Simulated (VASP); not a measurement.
HfN, 2 atoms in the cell. It takes space group Fm-3m (No. 225, cubic). The conventional cell has a = 4.512 Å, b = 4.512 Å, c = 4.512 Å, α = 90.00°, β = 90.00°, γ = 90.00°. Hf (site symmetry m-3m) has 6 N at 2.26 Å within 3.0 Å. Within 3.0 Å of N (site symmetry m-3m) lie 6 Hf at 2.26 Å. 

```yaml
Program: VASP 6.6.1
Task: single point
Functional: PBEsol
Potentials_or_basis: VASP PAW PBE potentials, release 64 (Hf_pv, N)
Cutoff: 600 eV
k_mesh: 16 × 16 × 16
Occupations: gaussian, width 0.1 eV
Spin: no spin polarisation
Dipole_correction: no
Further_INCAR_settings: ALGO = Normal; EDIFF = 1e-06; NBANDS = 14
```

Potentials or basis: VASP PAW PBE potentials, release 64 (Hf_pv, N).

The run is started by

```sh
$ cat potpaw_PBE.64/Hf_pv/POTCAR potpaw_PBE.64/N/POTCAR > POTCAR
$ mpirun -np 1 vasp_std > vasp.out
```

Hardware: 1 thread of Intel Xeon 8259CL, on a shared host.

Question: How long does it take, and how much memory?

Answer: It took 79 s on 1 thread of Intel Xeon 8259CL, on a shared host, peak memory 0.21 GiB. Counts: scf iterations 13, k points 145.
